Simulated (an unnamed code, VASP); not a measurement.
## Two plane-wave programs on Li6Ta2Re

```
Li Ta Re
1.0
     0.00000    3.93398    3.93398
     3.93398    0.00000    3.93398
     3.93398    3.93398    0.00000
Li Ta Re
6 2 1
Direct
  0.00411 0.49589 0.49589
  0.49589 0.00411 0.00411
  0.49589 0.00411 0.49589
  0.00411 0.49589 0.00411
  0.49589 0.49589 0.00411
  0.00411 0.00411 0.49589
  0.75000 0.75000 0.75000
  0.25000 0.25000 0.25000
  0.00000 0.00000 0.00000
```

Alike in both runs: task single point; functional PBE; k mesh 4 × 4 × 4; occupations gaussian, width 0.1 eV; no spin polarisation.

```csv
,VASP,unnamed code
version,VASP 6.6.1,unnamed code
potentials or method,"VASP PAW PBE potentials, release 64 (Li_sv, Ta_pv, Re)","scalar-relativistic, plane waves, PAW"
plane-wave cutoff (eV),1000,420
valence electrons in the cell,47,59
```

|  | VASP | unnamed code | unnamed code less VASP |
| --- | --- | --- | --- |
| gap on the k mesh at the Fermi level (eV) | none | none | - |
| rms of the force components (eV/Å) | 0.359 | 0.364 | +0.0044 |

Atom by atom the forces differ by 0.004 eV/Å (rms over components). A gap of «none» marks a metal or a gap that the smearing closes. VASP's potentials hold 47 valence electrons a cell and the unnamed code's 59, so a difference there can come from the potentials and not from the codes.

Neither program's run includes spin-orbit coupling.

Time and hardware:

- unnamed code: 3.1 s of wall time on 1 thread of an Intel Xeon 6985P-C (Granite Rapids), started by `dft run input.yaml --threads 1 --pin off --max-ram 2560MiB --backend cpu --events-out ev --progress --plain --runs-dir out`.

Each run was timed once on a shared host, so it is rough. A time includes anything else that the run computed. The unnamed code was a development build. These times show the scale of the cost.
